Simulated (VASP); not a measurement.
Write the native input for VASP 6.6.1 that does the following.

| Item | Value |
| --- | --- |
| Task | single point |
| Functional | PBE |
| Potentials or basis | VASP PAW PBE potentials, release 64 (Tm) |
| Cutoff | 520 eV |
| k mesh | 11 × 11 × 6 |
| Occupations | fermi-dirac, width 0.05 eV |
| Spin | collinear spin, ferromagnetic start |
| Starting moments | [2.0, 2.0] μB |
| Dipole correction | no |
| k mesh for the DOS | 17 × 17 × 9 |
| Occupations for the DOS | tetrahedron |
| Further INCAR settings | ALGO = Normal; EDIFF = 1e-06; NBANDS = 34 |

Tm:

```
CELL_PARAMETERS angstrom
3.54260 0.00000 0.00000
-1.77130 3.06798 0.00000
0.00000 0.00000 5.57080
ATOMIC_POSITIONS crystal
Tm 0.33333 0.66667 0.25000
Tm 0.66667 0.33333 0.75000
```

These files were run (other wordings do the same):

POSCAR

```
Tm
1.0
    3.5425993092      0.0000000000      0.0000000000
   -1.7712996546      3.0679809972      0.0000000000
    0.0000000000      0.0000000000      5.5708000000
Tm
2
Direct
    0.3333333333      0.6666666667      0.2500000000
    0.6666666667      0.3333333333      0.7500000000
```

INCAR.step1

```
  PREC = Accurate
  ENCUT = 520
  EDIFF = 1E-6
  ISMEAR = -1
  SIGMA = 0.05
  LREAL = False
  LASPH = True
  NELM = 150
  ALGO = Normal
  ISIF = 2
  LWAVE = False
  LCHARG = True
  ISPIN = 2
  MAGMOM = 2 2
  LMAXMIX = 6
  GGA = PE
  NBANDS = 34
```

KPOINTS.step1

```
Automatic mesh
0
Gamma
  11 11 6
```

INCAR.step2

```
  PREC = Accurate
  ENCUT = 520
  EDIFF = 1E-6
  ISMEAR = -5
  SIGMA = 0.05
  LREAL = False
  LASPH = True
  NELM = 150
  ALGO = Normal
  ISIF = 2
  LWAVE = False
  LCHARG = False
  ISPIN = 2
  MAGMOM = 2 2
  LORBIT = 11
  LMAXMIX = 6
  GGA = PE
  NBANDS = 34
  NEDOS = 2001
  ICHARG = 11
```

KPOINTS.step2

```
Automatic mesh
0
Gamma
  17 17 9
```

Potentials or basis: VASP PAW PBE potentials, release 64 (Tm).

The run is started by

```sh
$ cat potpaw_PBE.64/Tm/POTCAR > POTCAR
$ cp INCAR.step1 INCAR
$ cp KPOINTS.step1 KPOINTS
$ mpirun -np 1 vasp_std > vasp.out
$ cp INCAR.step2 INCAR
$ cp KPOINTS.step2 KPOINTS
$ mpirun -np 1 vasp_std > vasp.out
```

Results of the run:

The net moment is 2.18 μB per cell and the site moments are Tm +1.23 μB. The valence electrons inside the program's atomic spheres are Tm 21.05.

Caveat: the magnetic or orbital state may not be the lowest.

Wall time 11 min on 1 thread of Intel(R) Xeon(R) 6975P-C (Granite Rapids), on a shared host, peak memory 0.56 GiB.
